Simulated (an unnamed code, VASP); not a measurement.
## Ti2H in VASP and in the unnamed code

```xyz
6
Lattice="4.3869 0.0000 0.0000 0.0000 3.5136 2.3003 0.0000 -3.5136 2.3003" Properties=species:S:1:pos:R:3 pbc="T T T"
Ti    3.1934    1.6306    2.6844
Ti    1.1935   -1.6306    2.6844
Ti    3.1934   -1.6306    2.6844
Ti    1.1935    1.6306    2.6844
H     2.1934   -0.6554    2.4502
H     2.1934    0.6554    2.4502
```

Alike in both runs: task relaxation of cell and atoms; functional PBE; k mesh 4 × 4 × 4; occupations gaussian, width 0.1 eV; no spin polarisation.

|  | VASP | unnamed code |
| --- | --- | --- |
| version | VASP 6.6.1 | unnamed code |
| potentials or method | VASP PAW PBE potentials, release 64 (Ti_sv, H), cutoff 500 eV | scalar-relativistic, plane waves, PAW |
| valence electrons in the cell | 50 | 50 |

VASP gave:

- gap on the k mesh at the Fermi level, each at its own relaxed structure (eV): none
- relaxed volume (Å³/atom): 13.30
- relaxed length of the cell vector where the two differ most (Å): 3.850

Problem. Which values does the unnamed code return?

Solution. gap on the k mesh at the Fermi level, each at its own relaxed structure (eV): none; relaxed volume (Å³/atom): 13.45; relaxed length of the cell vector where the two differ most (Å): 3.866.

A gap of «none» marks a metal or a gap that the smearing closes.

The k mesh is coarse, so the values compare programs but aren't converged.

Run times:

- unnamed code: 164 s of wall time on 1 thread of an AMD EPYC (Zen 3), started by `dft run input.yaml --threads 1 --pin off --max-ram 2560MiB --backend cpu --events-out ev --progress --plain --runs-dir out`.

Each time is that of a single run on a shared host, so it is rough. The unnamed code's time covers its whole relaxation, of 16 steps. The unnamed code was a development build.
